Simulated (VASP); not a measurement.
# Ca (Fm-3m) in VASP: a series of runs

Runs on Ca. Level: LDA. Tasks: single point.

Program: VASP 6.6.1. These are calculated values, not measurements. Logs are shortened: lines on timing, memory, paths and dates and some standing lists are left out, and cuts for length are marked.

## 1. The cell of the first run

The structure is cubic, space group Fm-3m (No. 225). Conventional cell: a = 5.208 Å, b = 5.208 Å, c = 5.208 Å, α = 90.00°, β = 90.00°, γ = 90.00°. Within 4.8 Å of Ca (site symmetry m-3m) lie 12 Ca at 3.68 Å.

## 2. Single point, LDA (35.31 Å³/atom)

File INCAR:

```
PREC = Accurate
ENCUT = 500
EDIFF = 1E-6
ISMEAR = -1
SIGMA = 0.08
LREAL = F
LASPH = T
NELM = 120
ALGO = Normal
ISIF = 2
LWAVE = F
LCHARG = T
LELF = T
LVHAR = T
NBANDS = 11
GGA_COMPAT = F
```

File KPOINTS:

```
regular mesh
0
Gamma
  13 13 13
```

File POSCAR:

```
Ca
1.0
    0.0000000000      2.6038725822      2.6038725822
    2.6038725822      0.0000000000      2.6038725822
    2.6038725822      2.6038725822      0.0000000000
Ca
1
Direct
    0.0000000000      0.0000000000      0.0000000000
```

Potentials or basis: VASP PAW LDA potentials, release 64 (Ca_sv).

Command:

```sh
cat potpaw_LDA.64/Ca_sv/POTCAR > POTCAR
mpirun -np 1 vasp_std > vasp.out
```

OUTCAR:

```text
PREC = Accurate
   ENCUT = 500
   EDIFF = 1E-6
   ISMEAR = -1
   LREAL = F
   LASPH = T
   NELM = 120
   ISIF = 2

 ion  position               nearest neighbor table
   1  0.000  0.000  0.000-

  LATTYP: Found a face centered cubic cell.
 ALAT       =     5.2077451644

  Lattice vectors:

 A1 = (   0.0000000000,   2.6038725822,   2.6038725822)
 A2 = (   2.6038725822,   0.0000000000,   2.6038725822)
 A3 = (   2.6038725822,   2.6038725822,   0.0000000000)

Analysis of symmetry for initial positions (statically):
=====================================================================
 Subroutine PRICEL returns:
 Original cell was already a primitive cell.

 Routine SETGRP: Setting up the symmetry group for a
 face centered cubic supercell.

 Subroutine GETGRP returns: Found 48 space group operations
 (whereof 48 operations were pure point group operations)
 out of a pool of 48 trial point group operations.

The static configuration has the point symmetry O_h .

Analysis of symmetry for dynamics (positions and initial velocities):
=====================================================================
 Subroutine PRICEL returns:
 Original cell was already a primitive cell.

 Routine SETGRP: Setting up the symmetry group for a
 face centered cubic supercell.

 Subroutine GETGRP returns: Found 48 space group operations
 (whereof 48 operations were pure point group operations)
 out of a pool of 48 trial point group operations.

The dynamic configuration has the point symmetry O_h .

 Subroutine INISYM returns: Found 48 space group operations
 (whereof 48 operations are pure point group operations),
 and found     1 'primitive' translations

----------------------------------------------------------------------------------------

                                     Primitive cell

  volume of cell :      35.3093

  direct lattice vectors                    reciprocal lattice vectors
     0.000000000  2.603872582  2.603872582    -0.192021685  0.192021685  0.192021685
     2.603872582  0.000000000  2.603872582     0.192021685 -0.192021685  0.192021685
     2.603872582  2.603872582  0.000000000     0.192021685  0.192021685 -0.192021685

  length of vectors
     3.682431920  3.682431920  3.682431920     0.332591314  0.332591314  0.332591314

  position of ions in fractional coordinates (direct lattice)
     0.000000000  0.000000000  0.000000000

  ion indices of the primitive-cell ions
   primitive index   ion index
                 1           1

----------------------------------------------------------------------------------------

 KPOINTS: regular mesh

Automatic generation of k-mesh.
 Grid dimensions read from file:
 generate k-points for:   13   13   13

 Generating k-lattice:

  Cartesian coordinates                     Fractional coordinates (reciprocal lattice)
    -0.014770899  0.014770899  0.014770899     0.076923077  0.000000000  0.000000000
     0.014770899 -0.014770899  0.014770899     0.000000000  0.076923077  0.000000000
     0.014770899  0.014770899 -0.014770899     0.000000000  0.000000000  0.076923077

  Length of vectors
     0.025583947  0.025583947  0.025583947

  Shift w.r.t. Gamma in fractional coordinates (k-lattice)
     0.000000000  0.000000000  0.000000000

 Subroutine IBZKPT returns following result:
 ===========================================

 Found     84 irreducible k-points:

 Following reciprocal coordinates:
            Coordinates               Weight
  0.000000  0.000000  0.000000      1.000000
  0.076923  0.000000  0.000000      8.000000
  0.153846  0.000000  0.000000      8.000000
  0.230769  0.000000  0.000000      8.000000
  0.307692  0.000000  0.000000      8.000000
  0.384615  0.000000  0.000000      8.000000
[... 16 lines left out ...]
  0.384615  0.153846  0.000000     24.000000
  0.461538  0.153846  0.000000     24.000000
 [... further k-points ...]
   k-points           NKPTS =     84   k-points in BZ     NKDIM =     84   number of bands    NBANDS=     11
   number of dos      NEDOS =    301   number of ions     NIONS =      1
   total plane-waves  NPLWV =  21952
   dimension x,y,z NGX =    28 NGY =   28 NGZ =   28
   dimension x,y,z NGXF=    56 NGYF=   56 NGZF=   56
   ions per type =               1
   NGX,Y,Z   is equivalent  to a cutoff of  12.64, 12.64, 12.64 a.u.
   NGXF,Y,Z  is equivalent  to a cutoff of  25.28, 25.28, 25.28 a.u.
 SYSTEM =  unknown system
   PREC   = accura    normal or accurate (medium, high low for compatibility)
   ISTART =      0    job   : 0-new  1-cont  2-samecut
   ICHARG =      2    charge: 1-file 2-atom 10-const
   ISPIN  =      1    spin polarized calculation?
   LNONCOLLINEAR =      F non collinear calculations
   LSORBIT =      F    spin-orbit coupling
   LASPH  =      T    aspherical Exc in radial PAW
   ENCUT  =  500.0 eV  36.75 Ry    6.06 a.u.   6.71  6.71  6.71*2*pi/ulx,y,z
   NELM   =    120;   NELMIN=  2; NELMDL= -5     # of ELM steps
   EDIFF  = 0.1E-05   stopping-criterion for ELM
   LREAL  =      F    real-space projection
   EDIFFG = 0.1E-04   stopping-criterion for IOM
   NSW    =      0    number of steps for IOM
   IBRION =     -1    ionic relax: 0-MD 1-quasi-New 2-CG
   NFREE  =      0    steps in history (QN), initial steepest desc. (CG)
   ISIF   =      2    stress and relaxation
   ISYM   =      2    0-nonsym 1-usesym 2-fastsym
   POTIM  = 0.5000    time-step for ionic-motion
   TEBEG  =    0.0;   TEEND  =   0.0 temperature during run
   PSTRESS=    0.0 pullay stress
   NELECT =      10.0000    total number of electrons
   NUPDOWN=      -1.0000    fix difference up-down
   EMIN   =  10.00;   EMAX   =-10.00  energy-range for DOS
   EFERMI =   0.00;   METHOD = LEGACY
   ISMEAR =    -1;   SIGMA  =   0.08  broadening in eV -4-tet -1-fermi 0-gaus
   EFERMI_NEDOS =   21; number of points for ismear=-14 and -15
   IALGO  =     38    algorithm
   IMIX   =      4    mixing-type and parameters
     AMIX     =   0.40;   BMIX     =  1.00
     AMIX_MAG =   1.60;   BMIX_MAG =  1.00
  volume/ion in A,a.u.               =      35.31       238.28
  Fermi-wavevector in a.u.,A,eV,Ry     =   1.075091  2.031627 15.725886  1.155820
  Thomas-Fermi vector in A             =   2.210937
   LORBIT       =      0    0 simple, 1 ext, 2 COOP (PROOUT), +10 PAW based schemes
   GGA     = CA    functional components
   LHFCALC =     F    Hartree Fock is set to
   AEXX    =    0.0000 exact exchange contribution
   IVDW    =     0    specifies the selected vdW correction
   LEPSILON=     F    determine dielectric tensor
   LRPA    =     F    only Hartree local field effects (RPA)
 non-spin polarized calculation
  energy-cutoff  :      500.00
  volume of cell :       35.31
 maximum number of plane-waves:       914
   NGX = 13   NGY = 13   NGZ = 13

 number of electron      10.0000000 magnetization

 number of electron       9.9999997 magnetization

 Free energy of the ion-electron system (eV)
  ---------------------------------------------------
  ext. energy  EPLUGINS =         0.00000000
  ---------------------------------------------------
  free energy    TOTEN  =        -2.20477893 eV

  energy without entropy =       -2.18015859  energy(sigma->0) =       -2.19246876

 E-fermi :   2.5512     XC(G=0):  -8.5612

 val. band max:        2.5484086927   @ k =  -0.3077   0.4615   0.2308
 cond. band min:       2.5814971730   @ k =  -0.4615   0.1538   0.0000
 fundamental gap:      0.0330884803
 Fermi energy:         2.5512163503

 k-point     1 :       0.0000    0.0000    0.0000
  band No.  band energies     occupation
      1     -38.6293      2.00000
      2     -19.7991      2.00000
      3     -19.7991      2.00000
      4     -19.7991      2.00000
      5      -1.7914      2.00000
      6       4.9761      0.00000
      7       4.9761      0.00000
      8       4.9761      0.00000
      9       6.2935      0.00000
     10       6.2935      0.00000
     11      12.5323      0.00000

 k-point     2 :       0.0769    0.0000    0.0000
  band No.  band energies     occupation
      1     -38.6274      2.00000
      2     -19.8152      2.00000
      3     -19.8012      2.00000
      4     -19.8012      2.00000
      5      -1.6725      2.00000
      6       4.8491      0.00000
      7       5.0239      0.00000
      8       5.0239      0.00000
      9       6.2508      0.00000
     10       6.2508      0.00000
     11      12.7105      0.00000

 k-point     3 :       0.1538    0.0000    0.0000
  band No.  band energies     occupation
      1     -38.6221      2.00000
      2     -19.8596      2.00000
      3     -19.8070      2.00000
      4     -19.8070      2.00000
      5      -1.3251      2.00000
      6       4.5189      0.00000
      7       5.1262      0.00000
      8       5.1262      0.00000
      9       6.1826      0.00000
     10       6.1826      0.00000
     11      12.7133      0.00000

 k-point     4 :       0.2308    0.0000    0.0000
  band No.  band energies     occupation
      1     -38.6147      2.00000
      2     -19.9213      2.00000
      3     -19.8151      2.00000
      4     -19.8151      2.00000
      5      -0.7783      2.00000
      6       4.0838      0.00000
      7       5.1580      0.00000
      8       5.1580      0.00000
      9       6.2506      0.00000
     10       6.2506      0.00000
     11      11.4538      0.00000
[... 239 lines left out ...]
 k-point    22 :       0.3077    0.1538    0.0000
  band No.  band energies     occupation
      1     -38.6072      2.00000
      2     -19.9504      2.00000
      3     -19.8400      2.00000
      4     -19.8387      2.00000
      5      -0.1917      2.00000
      6       3.7660      0.00000
      7       4.8385      0.00000
      8       5.4097      0.00000
      9       6.0007      0.00000
     10       6.7451      0.00000
     11      11.2341      0.00000

 k-point    23 :       0.3846    0.1538    0.0000
  band No.  band energies     occupation
      1     -38.6004      2.00000
      2     -20.0009      2.00000
      3     -19.8517      2.00000
      4     -19.8468      2.00000
      5       0.5124      2.00000
      6       3.3871      0.00006
      7       4.5717      0.00000
      8       5.3259      0.00000
      9       6.4782      0.00000
     10       7.0089      0.00000
     11       9.9589      0.00000

 k-point    24 :       0.4615    0.1538    0.0000
  band No.  band energies     occupation
      1     -38.5953      2.00000
      2     -20.0373      2.00000
      3     -19.8648      2.00000
      4     -19.8492      2.00000
      5       1.2513      2.00000
      6       2.9555      0.01270
      7       4.4345      0.00000
      8       5.2152      0.00000
      9       6.9808      0.00000
     10       7.1778      0.00000
     11       8.9683      0.00000

 [... further k-points ...]
[... 5 lines left out ...]
  --------------------------------------------------------------------------------------
  -------------------------------------------------------------------------------------
  Total        0.3603824      0.3603824      0.3603824      0.0000000     -0.0000000     -0.0000000
  in kB       16.3525301     16.3525301     16.3525301      0.0000000     -0.0000000     -0.0000000
  external PRESSURE =      16.3525301 kB  Pullay stress =       0.0000000 kB

 VOLUME and BASIS-vectors are now :
 -----------------------------------------------------------------------------
  energy-cutoff  :      500.00
  volume of cell :       35.31
      direct lattice vectors                 reciprocal lattice vectors
     0.000000000  2.603872582  2.603872582    -0.192021685  0.192021685  0.192021685
     2.603872582  0.000000000  2.603872582     0.192021685 -0.192021685  0.192021685
     2.603872582  2.603872582  0.000000000     0.192021685  0.192021685 -0.192021685

 POSITION                                       TOTAL-FORCE (eV/Angst)
 -----------------------------------------------------------------------------------
      0.00000      0.00000      0.00000        -0.000000      0.000000     -0.000000
 -----------------------------------------------------------------------------------
    total drift:                               -0.000000     -0.000000     -0.000000

  FREE ENERGIE OF THE ION-ELECTRON SYSTEM (eV)
  ---------------------------------------------------
  free  energy   TOTEN  =        -2.2047789294 eV

  energy  without entropy=       -2.1801585933  energy(sigma->0) =       -2.19246876
```

It took 20 s on 1 thread of Intel Xeon 8481C, shared host; peak memory 0.16 GiB.

What came out:

* Free energy: -2.2048 eV
* Pressure: 1.6 GPa

## 3. Single point, LDA

This run uses another cell than the first one, of 38.13 Å³/atom.

File INCAR:

```
SYSTEM = Ca
ALGO = Normal ; EDIFF = 1E-6
ENCUT = 500 ; GGA_COMPAT = .False.
ISIF = 2 ; ISMEAR = -1
LASPH = .True. ; LCHARG = .False.
LREAL = .False. ; LWAVE = .False.
NBANDS = 11 ; NELM = 120
PREC = Accurate ; SIGMA = 0.08
```

File KPOINTS:

```
k-points
0
Gamma
  13 13 13
  0 0 0
```

File POSCAR:

```
Ca
1.0
    0.0000000000      2.6714644531      2.6714644531
    2.6714644531      0.0000000000      2.6714644531
    2.6714644531      2.6714644531      0.0000000000
Ca
1
Direct
    0.0000000000      0.0000000000      0.0000000000
```

Potentials or basis: VASP PAW LDA potentials, release 64 (Ca_sv).

Command:

```sh
cat potpaw_LDA.64/Ca_sv/POTCAR > POTCAR
mpirun -np 1 vasp_std > vasp.out
```

Run time: 15 s. Hardware: 1 thread of Intel Xeon (Emerald Rapids), shared host; peak memory 0.16 GiB.

Results (log left out):

```yaml
Free_energy: -2.2189 eV
Pressure: 0.0 GPa
Band_gap_on_the_k_mesh: zero (bands 5 and 6 overlap by 0.07 eV)
```

Levels at points of the mesh, in eV from the Fermi level:
| k point | band 3 | band 4 | band 5 | band 6 | band 7 | band 8 |
| --- | --- | --- | --- | --- | --- | --- |
| (0.00, 0.00, 0.00) | -22.53 | -22.53 | -4.21 | 2.34 | 2.34 | 2.34 |
